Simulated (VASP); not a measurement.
# AgCl in VASP: further runs, part 2 of 2

VASP 6.6.1.

## 3. Single point, PBEsol (strained)

The input, INCAR:

```
  PREC = Accurate
  ENCUT = 520
  EDIFF = 1E-6
  ISMEAR = 0
  SIGMA = 0.02
  LREAL = False
  LASPH = True
  NELM = 100
  ALGO = Normal
  ISIF = 2
  LWAVE = False
  LCHARG = False
  GGA = PS
  NBANDS = 26
```

The input, KPOINTS:

```
regular mesh
0
Gamma
  8 8 6
```

The input, POSCAR:

```
AgCl
1.0
    3.7008085760      0.0000000000     -0.0991536948
    0.0000000000      4.2232145850      0.0000000000
   -0.6582438779      0.0000000000      5.5169701968
Ag Cl
2 2
Direct
    0.2029146760      0.2500000000      0.2053608144
    0.7970853240      0.7500000000      0.7946391856
    0.6894408059      0.7500000000      0.2510266848
    0.3105591941      0.2500000000      0.7489733152
```

Potentials or basis: VASP PAW PBE potentials, release 64 (Ag, Cl).

Launch:

```console
$ cat potpaw_PBE.64/Ag/POTCAR potpaw_PBE.64/Cl/POTCAR > POTCAR
$ mpirun -np 1 vasp_std > vasp.out
```

OUTCAR:

```text
PREC = Accurate
   ENCUT = 520
   EDIFF = 1E-6
   ISMEAR = 0
   LREAL = False
   LASPH = True
   NELM = 100
   ISIF = 2
   GGA = PS

 ion  position               nearest neighbor table
   1  0.203  0.250  0.205-   4 2.62   3 2.76   3 2.76   3 2.88   3 2.88   4 2.99   2 3.31   2 3.31

   2  0.797  0.750  0.795-   3 2.62   4 2.76   4 2.76   4 2.88   4 2.88   3 2.99   1 3.31   1 3.31

   3  0.689  0.750  0.251-   2 2.62   1 2.76   1 2.76   1 2.88   1 2.88   2 2.99
   4  0.311  0.250  0.749-   1 2.62   2 2.76   2 2.76   2 2.88   2 2.88   1 2.99

  LATTYP: Found a simple monoclinic cell.
 ALAT       =     3.7021366225
 B/A-ratio  =     1.1407506031
 C/A-ratio  =     1.5007819488
 COS(beta)  =    -0.1450240007

  Lattice vectors:

 A1 = (   3.7008085760,   0.0000000000,  -0.0991536948)
 A2 = (   0.0000000000,   4.2232145850,   0.0000000000)
 A3 = (  -0.6582438779,   0.0000000000,   5.5169701968)

Analysis of symmetry for initial positions (statically):
=====================================================================
 Subroutine PRICEL returns:
 Original cell was already a primitive cell.

 Routine SETGRP: Setting up the symmetry group for a
 simple monoclinic supercell.

 Subroutine GETGRP returns: Found  4 space group operations
 (whereof  2 operations were pure point group operations)
 out of a pool of  4 trial point group operations.

The static configuration has the point symmetry S_2 .
 The point group associated with its full space group is C_2h.

Analysis of symmetry for dynamics (positions and initial velocities):
=====================================================================
 Subroutine PRICEL returns:
 Original cell was already a primitive cell.

 Routine SETGRP: Setting up the symmetry group for a
 simple monoclinic supercell.

 Subroutine GETGRP returns: Found  4 space group operations
 (whereof  2 operations were pure point group operations)
 out of a pool of  4 trial point group operations.

The dynamic configuration has the point symmetry S_2 .
 The point group associated with its full space group is C_2h.

 Subroutine INISYM returns: Found  4 space group operations
 (whereof  2 operations are pure point group operations),
 and found     1 'primitive' translations

----------------------------------------------------------------------------------------

                                     Primitive cell

  volume of cell :      85.9508

  direct lattice vectors                    reciprocal lattice vectors
     3.700808576  0.000000000 -0.099153695     0.271077767  0.000000000  0.032342984
     0.000000000  4.223214585  0.000000000     0.000000000  0.236786453  0.000000000
    -0.658243878  0.000000000  5.516970197     0.004871943  0.000000000  0.181840193

  length of vectors
     3.702136622  4.223214585  5.556099815     0.273000411  0.236786453  0.181905447

  position of ions in fractional coordinates (direct lattice)
     0.202914676  0.250000000  0.205360814
     0.797085324  0.750000000  0.794639186
     0.689440806  0.750000000  0.251026685
     0.310559194  0.250000000  0.748973315

  ion indices of the primitive-cell ions
   primitive index   ion index
                 1           1
                 2           2
[... 25 lines left out ...]
 ===========================================

 Found    130 irreducible k-points:

 Following reciprocal coordinates:
            Coordinates               Weight
  0.000000  0.000000  0.000000      1.000000
  0.125000  0.000000 -0.000000      2.000000
  0.250000  0.000000 -0.000000      2.000000
  0.375000  0.000000 -0.000000      2.000000
  0.500000  0.000000 -0.000000      1.000000
  0.000000  0.125000  0.000000      2.000000
[... 16 lines left out ...]
  0.250000  0.500000 -0.000000      2.000000
  0.375000  0.500000 -0.000000      2.000000
 [... further k-points ...]
   k-points           NKPTS =    130   k-points in BZ     NKDIM =    130   number of bands    NBANDS=     26
   number of dos      NEDOS =    301   number of ions     NIONS =      4
   total plane-waves  NPLWV =  37632
   dimension x,y,z NGX =    28 NGY =   32 NGZ =   42
   dimension x,y,z NGXF=    56 NGYF=   64 NGZF=   84
   ions per type =               2   2
   NGX,Y,Z   is equivalent  to a cutoff of  12.57, 12.60, 12.57 a.u.
   NGXF,Y,Z  is equivalent  to a cutoff of  25.15, 25.19, 25.13 a.u.
 SYSTEM =  unknown system
   PREC   = accura    normal or accurate (medium, high low for compatibility)
   ISTART =      0    job   : 0-new  1-cont  2-samecut
   ICHARG =      2    charge: 1-file 2-atom 10-const
   ISPIN  =      1    spin polarized calculation?
   LNONCOLLINEAR =      F non collinear calculations
   LSORBIT =      F    spin-orbit coupling
   LASPH  =      T    aspherical Exc in radial PAW
   ENCUT  =  520.0 eV  38.22 Ry    6.18 a.u.   6.88  7.85 10.33*2*pi/ulx,y,z
   NELM   =    100;   NELMIN=  2; NELMDL= -5     # of ELM steps
   EDIFF  = 0.1E-05   stopping-criterion for ELM
   LREAL  =      F    real-space projection
   EDIFFG = 0.1E-04   stopping-criterion for IOM
   NSW    =      0    number of steps for IOM
   IBRION =     -1    ionic relax: 0-MD 1-quasi-New 2-CG
   NFREE  =      0    steps in history (QN), initial steepest desc. (CG)
   ISIF   =      2    stress and relaxation
   ISYM   =      2    0-nonsym 1-usesym 2-fastsym
   POTIM  = 0.5000    time-step for ionic-motion
   TEBEG  =    0.0;   TEEND  =   0.0 temperature during run
   PSTRESS=    0.0 pullay stress
   NELECT =      36.0000    total number of electrons
   NUPDOWN=      -1.0000    fix difference up-down
   EMIN   =  10.00;   EMAX   =-10.00  energy-range for DOS
   EFERMI =   0.00;   METHOD = LEGACY
   ISMEAR =     0;   SIGMA  =   0.02  broadening in eV -4-tet -1-fermi 0-gaus
   EFERMI_NEDOS =   21; number of points for ismear=-14 and -15
   IALGO  =     38    algorithm
   IMIX   =      4    mixing-type and parameters
     AMIX     =   0.40;   BMIX     =  1.00
     AMIX_MAG =   1.60;   BMIX_MAG =  1.00
  volume/ion in A,a.u.               =      21.49       145.01
  Fermi-wavevector in a.u.,A,eV,Ry     =   1.224877  2.314681 20.413132  1.500323
  Thomas-Fermi vector in A             =   2.359935
   LORBIT       =      0    0 simple, 1 ext, 2 COOP (PROOUT), +10 PAW based schemes
   GGA     = PS    functional components
   LHFCALC =     F    Hartree Fock is set to
   AEXX    =    0.0000 exact exchange contribution
   IVDW    =     0    specifies the selected vdW correction
   LEPSILON=     F    determine dielectric tensor
   LRPA    =     F    only Hartree local field effects (RPA)
 non-spin polarized calculation
 Gauss-broadening in eV      SIGMA  =   0.02
  energy-cutoff  :      520.00
  volume of cell :       85.95
 maximum number of plane-waves:      2342
   NGX = 13   NGY = 15   NGZ = 21

 number of electron      35.9999994 magnetization

 Free energy of the ion-electron system (eV)
  ---------------------------------------------------
  ext. energy  EPLUGINS =         0.00000000
  ---------------------------------------------------
  free energy    TOTEN  =       -11.93691009 eV

  energy without entropy =      -11.93691009  energy(sigma->0) =      -11.93691009

 E-fermi :   3.6905     XC(G=0): -10.1833

 val. band max:        3.5426151683   @ k =   0.5000   0.0000   0.5000
 cond. band min:       4.1787193432   @ k =   0.0000   0.0000   0.0000
 fundamental gap:      0.6361041749
 Fermi energy:         3.6904984440

 k-point     1 :       0.0000    0.0000    0.0000
  band No.  band energies     occupation
      1     -11.4387      2.00000
      2     -10.9221      2.00000
      3      -0.7766      2.00000
      4       0.1192      2.00000
      5       0.5582      2.00000
      6       0.7001      2.00000
[... 685 lines left out ...]
     25      13.7793      0.00000
     26      13.7793      0.00000

 [... further k-points ...]

------------------------ aborting loop because EDIFF is reached ----------------------------------------

  FORCE on cell =-STRESS in cart. coord.  units (eV):
  Direction    XX          YY          ZZ          XY          YZ          ZX
  --------------------------------------------------------------------------------------
  -------------------------------------------------------------------------------------
  Total       -1.4501033     -2.4302476     -1.3409303      0.0000000      0.0000000      0.1367135
  in kB      -27.0308455    -45.3013576    -24.9957912      0.0000000      0.0000000      2.5484257
  external PRESSURE =     -32.4426648 kB  Pullay stress =       0.0000000 kB

 VOLUME and BASIS-vectors are now :
 -----------------------------------------------------------------------------
  energy-cutoff  :      520.00
  volume of cell :       85.95
      direct lattice vectors                 reciprocal lattice vectors
     3.700808576  0.000000000 -0.099153695     0.271077767  0.000000000  0.032342984
     0.000000000  4.223214585  0.000000000     0.000000000  0.236786453  0.000000000
    -0.658243878  0.000000000  5.516970197     0.004871943  0.000000000  0.181840193

 POSITION                                       TOTAL-FORCE (eV/Angst)
 -----------------------------------------------------------------------------------
      0.61577      1.05580      1.11285        -0.106381      0.000000      0.177415
      2.42679      3.16741      4.30497         0.106381     -0.000000     -0.177415
      2.38625      3.16741      1.31655         0.142244     -0.000000      0.286392
      0.65631      1.05580      4.10127        -0.142244     -0.000000     -0.286392
 -----------------------------------------------------------------------------------
    total drift:                                0.000000      0.000000      0.000000

  FREE ENERGIE OF THE ION-ELECTRON SYSTEM (eV)
  ---------------------------------------------------
  free  energy   TOTEN  =       -11.9369100852 eV

  energy  without entropy=      -11.9369100852  energy(sigma->0) =      -11.93691009
```

stdout:

```text
POSCAR found type information on POSCAR AgCl
 POSCAR found :  2 types and       4 ions
 scaLAPACK will be used
 -----------------------------------------------------------------------------
|                                                                             |
|                                                                             |
|     You enforced a specific xc type in the INCAR file but a different       |
|     I HOPE YOU KNOW WHAT YOU ARE DOING!                                     |
|                                                                             |
 -----------------------------------------------------------------------------

 LDA part: xc-table for (Slater+PW92), standard interpolation
 POSCAR, INCAR and KPOINTS ok, starting setup
 FFT: planning ... GRIDC
 FFT: planning ... GRID_SOFT
 FFT: planning ... GRID
 WAVECAR not read
 entering main loop
```

It took 91 s on 1 thread of Intel Xeon 6975P-C (Granite Rapids), shared host; peak memory 0.35 GiB.

What came out:

```yaml
Free_energy: -11.9369 eV
Pressure: -3.2 GPa
Largest_force: 0.320 eV/Å
Band_gap_on_the_k_mesh: 0.64 eV (least direct gap 1.94 eV)
```

Forces in eV/Å, atoms in the order of the input:
```
Ag  -0.106  0.000  0.177
Ag   0.106  0.000 -0.177
Cl   0.142  0.000  0.286
Cl  -0.142  0.000 -0.286
```

Caveat: the cell differs from its parent crystal (strained); the cell stands under tension; semilocal functionals underestimate gaps, and a narrow one can read as zero; the PAW data sets were made with another functional, which shifts forces and pressure a little.

## 4. Single point, PBEsol (strained and its atoms moved)

The input, INCAR:

```
PREC = Accurate ; ENCUT = 520
EDIFF = 1E-6 ; ISMEAR = 0
SIGMA = 0.02 ; LREAL = False
LASPH = True ; NELM = 100
ALGO = Normal ; ISIF = 2
LWAVE = False ; LCHARG = False
GGA = PS ; NBANDS = 26
```

The input, KPOINTS:

```
Automatic mesh
0
Gamma
  8 8 6
```

The input, POSCAR:

```
AgCl
1.0
    3.9310807605     -0.0176316867      0.0194773198
   -0.0179736810      4.0459596638     -0.0037628642
   -0.5221033678     -0.0027723736      5.5189363994
Ag Cl
2 2
Direct
    0.1875002458      0.2392194478      0.2150342612
    0.8124997542      0.7607805522      0.7849657388
    0.7252466629      0.7477055916      0.2641744792
    0.2747533371      0.2522944084      0.7358255208
```

Launch:

```console
$ cat potpaw_PBE.64/Ag/POTCAR potpaw_PBE.64/Cl/POTCAR > POTCAR
$ mpirun -np 1 vasp_std > vasp.out
```

Run time: 2.3 min. Hardware: 1 thread of Intel Xeon 6975P-C (Granite Rapids), shared host; peak memory 0.46 GiB.

The run converged. Its results:

| Quantity | Value |
| --- | --- |
| Free energy | -11.9836 eV |
| Pressure | -4.0 GPa |
| Largest force | 0.076 eV/Å |
| Band gap on the k mesh | 0.74 eV (least direct gap 2.08 eV) |

Forces in eV/Å, atoms in the order of the input:
```
Ag   0.036  0.029  0.061
Ag  -0.036 -0.029 -0.061
Cl  -0.009 -0.027 -0.062
Cl   0.009  0.027  0.062
```

Stress tensor (GPa, compression positive):
```
-3.86  0.14  0.17
 0.14 -4.20 -0.10
 0.17 -0.10 -4.09
```

Levels at points of the mesh, in eV from the valence-band top:
| k point | band 16 | band 17 | band 18 | band 19 | band 20 | band 21 |
| --- | --- | --- | --- | --- | --- | --- |
| (0.00, 0.00, 0.00) | -1.57 | -1.45 | -1.34 | 0.74 | 2.51 | 7.75 |
| (0.50, 0.00, 0.00) | -1.29 | -0.21 | -0.05 | 4.24 | 4.87 | 5.78 |
| (0.00, 0.50, 0.00) | -1.35 | -0.20 | -0.18 | 4.49 | 4.53 | 6.03 |
| (0.50, 0.50, 0.00) | -1.69 | -1.51 | -1.40 | 2.39 | 2.41 | 7.33 |
| (0.00, 0.00, 0.50) | -1.51 | -1.29 | -0.98 | 3.11 | 3.52 | 6.78 |
| (0.50, 0.00, 0.50) | -0.13 | -0.03 | 0.00 | 3.64 | 4.48 | 6.20 |
| (0.00, 0.50, 0.50) | -0.20 | -0.09 | -0.03 | 4.06 | 4.13 | 6.30 |
| (0.50, 0.50, 0.50) | -1.49 | -1.09 | -1.08 | 4.05 | 4.10 | 7.10 |

Caveat: the cell differs from its parent crystal (strained and its atoms moved); the cell stands under tension; semilocal functionals underestimate gaps, and a narrow one can read as zero; the PAW data sets were made with another functional, which shifts forces and pressure a little. A k mesh can miss the band edges.

## 5. The runs side by side

```tsv
cell	gap on the mesh (eV)	pressure (GPa)	largest force (eV/Å)
a = 3.777, b = 3.837, c = 5.461 Å, angles 90.0, 96.7, 90.0°, 4 atoms, atomic positions A	0.54	2.9	0.79
a = 3.702, b = 4.223, c = 5.556 Å, angles 90.0, 98.3, 90.0°, 4 atoms, atomic positions B	0.64	-3.2	0.32
a = 3.931, b = 4.046, c = 5.544 Å, angles 90.1, 95.1, 90.5°, 4 atoms, atomic positions C	0.74	-4.0	0.08
```

Alike in all rows: task single point; level PBEsol; potentials or basis VASP PAW PBE potentials, release 64 (Ag, Cl); no spin polarisation; k mesh 8 × 8 × 6; cutoff (eV) 520; smearing gaussian 0.02 eV.

Caveats: semilocal functionals underestimate gaps, and a narrow one can read as zero; the PAW data sets were made with another functional, which shifts forces and pressure a little; the cell stands under tension (at least some runs).

Absolute energies hang on the potentials; compare differences alone.
